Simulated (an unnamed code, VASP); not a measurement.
**Sr3Al2O in VASP and in the unnamed code**

The input INCAR:

```
PREC = Accurate
ENCUT = 600
EDIFF = 1E-7
ISMEAR = 0
SIGMA = 0.1
LREAL = False
LASPH = True
NELM = 60
ALGO = Normal
ISIF = 3
LWAVE = False
LCHARG = False
GGA = PE
IBRION = 2
NSW = 90
EDIFFG = -0.04
```

Contents of KPOINTS:

```
Automatic mesh
0
Gamma
  6 6 6
```

The input POSCAR:

```
Sr3Al2O
1.0
    2.8907038800      1.6689486700      4.6527663000
   -2.8907038800      1.6689486700      4.6527663000
    0.0000000000     -3.3378973300      4.6527663000
Sr Al O
3 2 1
Direct
    0.0000000000      0.5000000000      0.5000000000
    0.5000000000      0.5000000000      0.0000000000
    0.5000000000      0.0000000000      0.5000000000
    0.1235570000      0.1235570000      0.1235570000
    0.8764430000      0.8764430000      0.8764430000
    0.5000000000      0.5000000000      0.5000000000
```

Input for the unnamed code:

```yaml
crystal:
  lattice:
    - [2.89070388, 1.66894867, 4.6527663]
    - [-2.89070388, 1.66894867, 4.6527663]
    - [0.0, -3.33789733, 4.6527663]
  atoms:
    - { symbol: Sr, position: [0.0, 0.5, 0.5] }
    - { symbol: Sr, position: [0.5, 0.5, 0.0] }
    - { symbol: Sr, position: [0.5, 0.0, 0.5] }
    - { symbol: Al, position: [0.123557, 0.123557, 0.123557] }
    - { symbol: Al, position: [0.876443, 0.876443, 0.876443] }
    - { symbol: O, position: [0.5, 0.5, 0.5] }
basis:
  ecutwfc: 420
kpoints:
  mp_grid: { grid: [6, 6, 6] }
hamiltonian:
  xc: pbe
scf:
  occupations: { method: gaussian, width: 0.1 }
  lower_state_search: "off"
output:
  forces: true
  stress: true
  eigenvalues: true
relax:
  adjacent_minimum: "off"
  f_tol: 0.04
  max_steps: 70
  cell: { stress_tol: 0.4 }
```

Change from the starting cell: species swapped into the Eu2Al3Ag type (R-3m, No. 166).

Alike in both runs: task relaxation of cell and atoms; functional PBE; k mesh 6 × 6 × 6; occupations gaussian, width 0.1 eV; no spin polarisation.

|  | VASP | unnamed code |
| --- | --- | --- |
| version | VASP 6.6.1 | unnamed code |
| potentials or method | VASP PAW PBE potentials, release 64 (Sr_sv, Al, O), cutoff 600 eV | scalar-relativistic, plane waves, PAW |
| valence electrons in the cell | 42 | 42 |

VASP gave:

- gap on the k mesh at the Fermi level, each at its own relaxed structure (eV): none
- relaxed volume (Å³/atom): 27.08
- relaxed cell length with the largest relative difference (Å): 5.515

Q: Estimate the unnamed code's values.

A: gap on the k mesh at the Fermi level, each at its own relaxed structure (eV): none; relaxed volume (Å³/atom): 27.36; relaxed cell length with the largest relative difference (Å): 5.531.

A gap of «none» marks a metal or a gap that the smearing closes.

Noted on VASP's run: the volume moved by over 15 %.

How long it took:

|  | VASP | unnamed code |
| --- | --- | --- |
| wall time | not given | 167 s |
| run on | 1 core | 1 thread |
| processor | Intel Xeon 8259CL | Intel Xeon at 2.5 GHz (Skylake/Cascade Lake) |
| launch command | `mpirun -np 1 vasp_std > vasp.out` | `dft run input.yaml --threads 1 --pin off --max-ram 2560MiB --backend cpu --events-out ev --progress --plain --runs-dir out` |

Each run was timed once on a shared host, so it is rough. The unnamed code's time covers its whole relaxation, of 11 steps. The unnamed code was a development build. These times show the scale of the cost.
